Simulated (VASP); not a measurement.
# GaBiSe3 (Amm2) in VASP: single point with PBE

Aim: the single point of GaBiSe3 with PBE.

All numbers are computed with VASP 6.6.1; they aren't measurements. Logs are shortened: lines on timing, memory, paths and dates and some standing lists are left out, and cuts for length are marked.

## (1) The cell of the first run

It takes space group Amm2 (No. 38, orthorhombic). Conventional cell: a = 4.278 Å, b = 7.599 Å, c = 9.924 Å, α = 90.00°, β = 90.00°, γ = 90.00°. Ga (site symmetry mm2) has 4 Se at 2.41 to 2.50 Å within 3.2 Å. Bi (site symmetry mm2) has 5 Se at 2.78 to 2.94 Å within 3.7 Å. Within 3.2 Å of Se (site symmetry m) lie 1 Ga at 2.41 Å and 2 Bi at 2.94 Å. Se (site symmetry mm2) has 2 Ga at 2.50 Å and 1 Bi at 2.78 Å within 3.3 Å.

The cell was generated, and may not be a known phase.

## (2) Single point, PBE

Contents of INCAR:

```
ALGO = Normal
EDIFF = 1E-6
ENCUT = 500
GGA = PE
GGA_COMPAT = F
ISIF = 2
ISMEAR = 0
LASPH = T
LCHARG = F
LREAL = F
LWAVE = F
NBANDS = 31
NELM = 120
PREC = Accurate
SIGMA = 0.15
```

Contents of KPOINTS:

```
k-points
0
Gamma
  3 3 3
```

Contents of POSCAR:

```
GaBiSe3
1.0
    4.2780399861      0.0000000000      0.0000000000
    0.0000000000      3.7994171497      4.9619583452
    0.0000000000     -3.7994171497      4.9619583452
Ga Bi Se
1 1 3
Direct
    0.0000000000      0.9740461714      0.9740461714
    0.5000000000      0.3852357212      0.3852357212
    0.0000000000      0.5740890997      0.0693647545
    0.0000000000      0.0693647545      0.5740890997
    0.5000000000      0.1052642932      0.1052642932
```

Potentials or basis: VASP PAW PBE potentials, release 64 (Ga_d, Bi_d, Se).

Launch:

```sh
> cat potpaw_PBE.64/Ga_d/POTCAR potpaw_PBE.64/Bi_d/POTCAR potpaw_PBE.64/Se/POTCAR > POTCAR
> mpirun -np 1 vasp_std > vasp.out
```

OUTCAR:

```text
EDIFF = 1E-6
   ENCUT = 500
   GGA = PE
   ISIF = 2
   ISMEAR = 0
   LASPH = T
   LREAL = F
   NELM = 120
   PREC = Accurate

 ion  position               nearest neighbor table
   1  0.000  0.974  0.974-   3 2.41   4 2.41   5 2.50   5 2.50
   2  0.500  0.385  0.385-   5 2.78   4 2.94   3 2.94   3 2.94   4 2.94
   3  0.000  0.574  0.069-   1 2.41   2 2.94   2 2.94
   4  0.000  0.069  0.574-   1 2.41   2 2.94   2 2.94
   5  0.500  0.105  0.105-   1 2.50   1 2.50   2 2.78

  LATTYP: Found a base centered orthorhombic cell.
 ALAT       =     7.5988342994
 B/A-ratio  =     1.3059788251
 C/A-ratio  =     0.5629863500

  Lattice vectors:

 A1 = (   0.0000000000,   3.7994171497,  -4.9619583452)
 A2 = (   0.0000000000,   3.7994171497,   4.9619583452)
 A3 = (   4.2780399861,   0.0000000000,   0.0000000000)

Analysis of symmetry for initial positions (statically):
=====================================================================
 Subroutine PRICEL returns:
 Original cell was already a primitive cell.

 Routine SETGRP: Setting up the symmetry group for a
 base centered orthorhombic supercell.

 Subroutine GETGRP returns: Found  4 space group operations
 (whereof  4 operations were pure point group operations)
 out of a pool of  8 trial point group operations.

The static configuration has the point symmetry C_2v.

Analysis of symmetry for dynamics (positions and initial velocities):
=====================================================================
 Subroutine PRICEL returns:
 Original cell was already a primitive cell.

 Routine SETGRP: Setting up the symmetry group for a
 base centered orthorhombic supercell.

 Subroutine GETGRP returns: Found  4 space group operations
 (whereof  4 operations were pure point group operations)
 out of a pool of  8 trial point group operations.

The dynamic configuration has the point symmetry C_2v.

 Subroutine INISYM returns: Found  4 space group operations
 (whereof  4 operations are pure point group operations),
 and found     1 'primitive' translations

----------------------------------------------------------------------------------------

                                     Primitive cell

  volume of cell :     161.3039

  direct lattice vectors                    reciprocal lattice vectors
     4.278039986  0.000000000  0.000000000     0.233751906  0.000000000  0.000000000
     0.000000000  3.799417150  4.961958345     0.000000000  0.131599132  0.100766666
     0.000000000 -3.799417150  4.961958345     0.000000000 -0.131599132  0.100766666

  length of vectors
     4.278039986  6.249528086  6.249528086     0.233751906  0.165747557  0.165747557

  position of ions in fractional coordinates (direct lattice)
     0.000000000  0.974046171  0.974046171
     0.500000000  0.385235721  0.385235721
     0.000000000  0.574089100  0.069364755
     0.000000000  0.069364755  0.574089100
     0.500000000  0.105264293  0.105264293

  ion indices of the primitive-cell ions
   primitive index   ion index
                 1           1
                 2           2
                 3           3
                 4           4
                 5           5

----------------------------------------------------------------------------------------

 KPOINTS: k-points

Automatic generation of k-mesh.
 Grid dimensions read from file:
 generate k-points for:    3    3    3

 Generating k-lattice:

  Cartesian coordinates                     Fractional coordinates (reciprocal lattice)
     0.077917302  0.000000000  0.000000000     0.333333333  0.000000000  0.000000000
     0.000000000  0.043866377  0.033588889     0.000000000  0.333333333  0.000000000
     0.000000000 -0.043866377  0.033588889     0.000000000  0.000000000  0.333333333

  Length of vectors
     0.077917302  0.055249186  0.055249186

  Shift w.r.t. Gamma in fractional coordinates (k-lattice)
     0.000000000  0.000000000  0.000000000

 Subroutine IBZKPT returns following result:
 ===========================================

 Found      8 irreducible k-points:

 Following reciprocal coordinates:
            Coordinates               Weight
  0.000000  0.000000  0.000000      1.000000
  0.333333  0.000000  0.000000      2.000000
  0.000000  0.333333  0.000000      4.000000
  0.333333  0.333333  0.000000      8.000000
  0.000000  0.333333  0.333333      2.000000
  0.333333  0.333333  0.333333      4.000000
  0.000000 -0.333333  0.333333      2.000000
  0.333333 -0.333333  0.333333      4.000000
   k-points           NKPTS =      8   k-points in BZ     NKDIM =      8   number of bands    NBANDS=     31
   number of dos      NEDOS =    301   number of ions     NIONS =      5
   total plane-waves  NPLWV =  73728
   dimension x,y,z NGX =    32 NGY =   48 NGZ =   48
   dimension x,y,z NGXF=    64 NGYF=   96 NGZF=   96
   ions per type =               1   1   3
   NGX,Y,Z   is equivalent  to a cutoff of  12.44, 12.77, 12.77 a.u.
   NGXF,Y,Z  is equivalent  to a cutoff of  24.87, 25.54, 25.54 a.u.
 SYSTEM =  unknown system
   PREC   = accura    normal or accurate (medium, high low for compatibility)
   ISTART =      0    job   : 0-new  1-cont  2-samecut
   ICHARG =      2    charge: 1-file 2-atom 10-const
   ISPIN  =      1    spin polarized calculation?
   LNONCOLLINEAR =      F non collinear calculations
   LSORBIT =      F    spin-orbit coupling
   LASPH  =      T    aspherical Exc in radial PAW
   ENCUT  =  500.0 eV  36.75 Ry    6.06 a.u.   7.80 11.39 11.39*2*pi/ulx,y,z
   NELM   =    120;   NELMIN=  2; NELMDL= -5     # of ELM steps
   EDIFF  = 0.1E-05   stopping-criterion for ELM
   LREAL  =      F    real-space projection
   EDIFFG = 0.1E-04   stopping-criterion for IOM
   NSW    =      0    number of steps for IOM
   IBRION =     -1    ionic relax: 0-MD 1-quasi-New 2-CG
   NFREE  =      0    steps in history (QN), initial steepest desc. (CG)
   ISIF   =      2    stress and relaxation
   ISYM   =      2    0-nonsym 1-usesym 2-fastsym
   POTIM  = 0.5000    time-step for ionic-motion
   TEBEG  =    0.0;   TEEND  =   0.0 temperature during run
   PSTRESS=    0.0 pullay stress
   NELECT =      46.0000    total number of electrons
   NUPDOWN=      -1.0000    fix difference up-down
   EMIN   =  10.00;   EMAX   =-10.00  energy-range for DOS
   EFERMI =   0.00;   METHOD = LEGACY
   ISMEAR =     0;   SIGMA  =   0.15  broadening in eV -4-tet -1-fermi 0-gaus
   EFERMI_NEDOS =   21; number of points for ismear=-14 and -15
   IALGO  =     38    algorithm
   IMIX   =      4    mixing-type and parameters
     AMIX     =   0.40;   BMIX     =  1.00
     AMIX_MAG =   1.60;   BMIX_MAG =  1.00
  volume/ion in A,a.u.               =      32.26       217.71
  Fermi-wavevector in a.u.,A,eV,Ry     =   1.077571  2.036313 15.798524  1.161159
  Thomas-Fermi vector in A             =   2.213486
   LORBIT       =      0    0 simple, 1 ext, 2 COOP (PROOUT), +10 PAW based schemes
   GGA     = PE    functional components
   LHFCALC =     F    Hartree Fock is set to
   AEXX    =    0.0000 exact exchange contribution
   IVDW    =     0    specifies the selected vdW correction
   LEPSILON=     F    determine dielectric tensor
   LRPA    =     F    only Hartree local field effects (RPA)
 non-spin polarized calculation
 Gauss-broadening in eV      SIGMA  =   0.15
  energy-cutoff  :      500.00
  volume of cell :      161.30
 maximum number of plane-waves:      4109
 NGX is ok and might be reduce to    32
   NGX = 15   NGY = 23   NGZ = 23

 number of electron      46.0000004 magnetization

 Free energy of the ion-electron system (eV)
  ---------------------------------------------------
  ext. energy  EPLUGINS =         0.00000000
  ---------------------------------------------------
  free energy    TOTEN  =       -19.01426090 eV

  energy without entropy =      -19.00847465  energy(sigma->0) =      -19.01136777

 E-fermi :   2.2108     XC(G=0):  -8.2681

 val. band max:        2.1648433745   @ k =   0.0000   0.0000   0.0000
 cond. band min:       2.2560565703   @ k =   0.0000   0.0000   0.0000
 fundamental gap:      0.0912131958
 Fermi energy:         2.2108030752

 k-point     1 :       0.0000    0.0000    0.0000
  band No.  band energies     occupation
      1     -20.8668      2.00000
      2     -20.8297      2.00000
      3     -20.8291      2.00000
      4     -20.7848      2.00000
      5     -20.7746      2.00000
      6     -12.6469      2.00000
[... 23 lines left out ...]
     30       7.6865      0.00000
     31       8.6827      0.00000

 k-point     2 :       0.3333    0.0000    0.0000
  band No.  band energies     occupation
      1     -20.8616      2.00000
      2     -20.8332      2.00000
      3     -20.8290      2.00000
      4     -20.7846      2.00000
      5     -20.7744      2.00000
      6     -12.6481      2.00000
[... 23 lines left out ...]
     30       8.5265      0.00000
     31       9.0692      0.00000

 k-point     3 :       0.0000    0.3333    0.0000
  band No.  band energies     occupation
      1     -20.8668      2.00000
      2     -20.8296      2.00000
      3     -20.8291      2.00000
      4     -20.7849      2.00000
      5     -20.7746      2.00000
      6     -12.6541      2.00000
[... 23 lines left out ...]
     30       8.0884      0.00000
     31       8.5562      0.00000

 k-point     4 :       0.3333    0.3333    0.0000
  band No.  band energies     occupation
      1     -20.8616      2.00000
      2     -20.8333      2.00000
      3     -20.8289      2.00000
      4     -20.7846      2.00000
      5     -20.7743      2.00000
      6     -12.6508      2.00000
[... 23 lines left out ...]
     30       8.0481      0.00000
     31       9.0969      0.00000

 k-point     5 :       0.0000    0.3333    0.3333
  band No.  band energies     occupation
      1     -20.8669      2.00000
      2     -20.8295      2.00000
      3     -20.8291      2.00000
      4     -20.7849      2.00000
      5     -20.7746      2.00000
      6     -12.6629      2.00000
[... 23 lines left out ...]
     30       8.1405      0.00000
     31       8.4520      0.00000

 k-point     6 :       0.3333    0.3333    0.3333
  band No.  band energies     occupation
      1     -20.8616      2.00000
      2     -20.8333      2.00000
      3     -20.8288      2.00000
      4     -20.7846      2.00000
      5     -20.7743      2.00000
      6     -12.6533      2.00000
[... 23 lines left out ...]
     30       7.9330      0.00000
     31       9.2132      0.00000

 k-point     7 :       0.0000   -0.3333    0.3333
  band No.  band energies     occupation
      1     -20.8669      2.00000
      2     -20.8295      2.00000
      3     -20.8291      2.00000
      4     -20.7849      2.00000
      5     -20.7746      2.00000
      6     -12.6633      2.00000
[... 23 lines left out ...]
     30       8.0357      0.00000
     31       8.2862      0.00000

 k-point     8 :       0.3333   -0.3333    0.3333
  band No.  band energies     occupation
      1     -20.8616      2.00000
      2     -20.8333      2.00000
      3     -20.8288      2.00000
      4     -20.7846      2.00000
      5     -20.7743      2.00000
      6     -12.6536      2.00000
[... 23 lines left out ...]
     30       8.2614      0.00000
     31       8.8517      0.00000

------------------------ aborting loop because EDIFF is reached ----------------------------------------

  FORCE on cell =-STRESS in cart. coord.  units (eV):
  Direction    XX          YY          ZZ          XY          YZ          ZX
  --------------------------------------------------------------------------------------
  -------------------------------------------------------------------------------------
  Total        0.1879534      0.0872981      0.4131788      0.0000000      0.0000000      0.0000000
  in kB        1.8668777      0.8671024      4.1039655      0.0000000      0.0000000      0.0000000
  external PRESSURE =       2.2793152 kB  Pullay stress =       0.0000000 kB

 VOLUME and BASIS-vectors are now :
 -----------------------------------------------------------------------------
  energy-cutoff  :      500.00
  volume of cell :      161.30
      direct lattice vectors                 reciprocal lattice vectors
     4.278039986  0.000000000  0.000000000     0.233751906  0.000000000  0.000000000
     0.000000000  3.799417150  4.961958345     0.000000000  0.131599132  0.100766666
     0.000000000 -3.799417150  4.961958345     0.000000000 -0.131599132  0.100766666

 POSITION                                       TOTAL-FORCE (eV/Angst)
 -----------------------------------------------------------------------------------
      0.00000      0.00000      9.66635         0.000000     -0.000000     -0.010942
      2.13902      0.00000      3.82305         0.000000     -0.000000      0.043626
      0.00000      1.91766      3.19279         0.000000      0.022747     -0.033391
      0.00000     -1.91766      3.19279         0.000000     -0.022747     -0.033391
      2.13902      0.00000      1.04463         0.000000     -0.000000      0.034099
 -----------------------------------------------------------------------------------
    total drift:                                0.000000     -0.000001      0.000112

  FREE ENERGIE OF THE ION-ELECTRON SYSTEM (eV)
  ---------------------------------------------------
  free  energy   TOTEN  =       -19.0142609027 eV

  energy  without entropy=      -19.0084746451  energy(sigma->0) =      -19.01136777
```

Run time: 40 s. Hardware: 1 thread of Intel Xeon 8481C, shared host; peak memory 0.26 GiB.

What came out:

```yaml
Free_energy: -19.0143 eV
Pressure: 0.2 GPa
Largest_force: 0.044 eV/Å
Band_gap_on_the_k_mesh: 0.09 eV
```

Forces in eV/Å, atoms in the order of the input:
```
Ga   0.000  0.000 -0.011
Bi   0.000  0.000  0.044
Se   0.000  0.023 -0.033
Se   0.000 -0.023 -0.033
Se   0.000  0.000  0.034
```

Stress tensor (GPa, compression positive):
```
0.19 0.00 0.00
0.00 0.09 0.00
0.00 0.00 0.41
```

Levels at points of the mesh, in eV from the valence-band top:
| k point | band 20 | band 21 | band 22 | band 23 | band 24 | band 25 | band 26 | band 27 |
| --- | --- | --- | --- | --- | --- | --- | --- | --- |
| (0.00, 0.00, 0.00) | -1.39 | -0.83 | -0.71 | 0.00 | 0.09 | 1.64 | 2.13 | 2.48 |

Caveat: the k points lie up to 0.49 Å⁻¹ apart; spin-orbit coupling is left out, which moves the levels of the heavy elements.
